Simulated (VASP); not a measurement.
Here is a VASP 6.6.1 calculation.

The input INCAR:

```
SYSTEM = Na3GeSe4
ALGO = Normal ; EDIFF = 1E-6
ENCUT = 500 ; GGA = PE
GGA_COMPAT = .FALSE. ; ISIF = 2
ISMEAR = -1 ; LASPH = .TRUE.
LCHARG = .FALSE. ; LREAL = .FALSE.
LWAVE = .FALSE. ; NBANDS = 40
NELM = 120 ; PREC = Accurate
SIGMA = 0.1
```

Contents of KPOINTS:

```
k-points
0
G
  7 7 7
  0 0 0
```

The input POSCAR:

```
Na3GeSe4
1.0
   -3.6343580000      3.6343580000      3.6343580000
    3.6343580000     -3.6343580000      3.6343580000
    3.6343580000      3.6343580000     -3.6343580000
Ge Se Na
1 4 3
Direct
    0.0000000000      0.0000000000      0.0000000000
    0.3804000000      0.3804000000      0.3804000000
    0.6196000000      0.0000000000      0.0000000000
    0.0000000000      0.0000000000      0.6196000000
    0.0000000000      0.6196000000      0.0000000000
    0.0000000000      0.5000000000      0.5000000000
    0.5000000000      0.0000000000      0.5000000000
    0.5000000000      0.5000000000      0.0000000000
```

Potentials or basis: VASP PAW PBE potentials, release 64 (Ge_d, Se, Na_pv).

Launch:

```bash
$ cat potpaw_PBE.64/Ge_d/POTCAR potpaw_PBE.64/Se/POTCAR potpaw_PBE.64/Na_pv/POTCAR > POTCAR
$ mpirun -np 1 vasp_std > vasp.out
```

Q: What does it give for the band gap on the k mesh?

A: Zero (an odd number of electrons rules out a gap without spin polarisation).

Q: What does it give for the pressure?

A: 1.0 GPa.

Forces in eV/Å, atoms in the order of the input:
```
Ge   0.000  0.000  0.000
Se  -0.001 -0.001 -0.001
Se  -0.001  0.001  0.001
Se   0.001  0.001 -0.001
Se   0.001 -0.001  0.001
Na   0.000  0.000  0.000
Na   0.000  0.000  0.000
Na   0.000  0.000  0.000
```

Caveat: an odd number of electrons without spin polarisation forces a metal; a magnetic or distorted state may lie lower.

The PBE single point behind this (8 atoms in its input) took 3.1 min (wall time) on one MPI rank of Intel Xeon (Emerald Rapids). The host was shared with other jobs, which can slow a run.
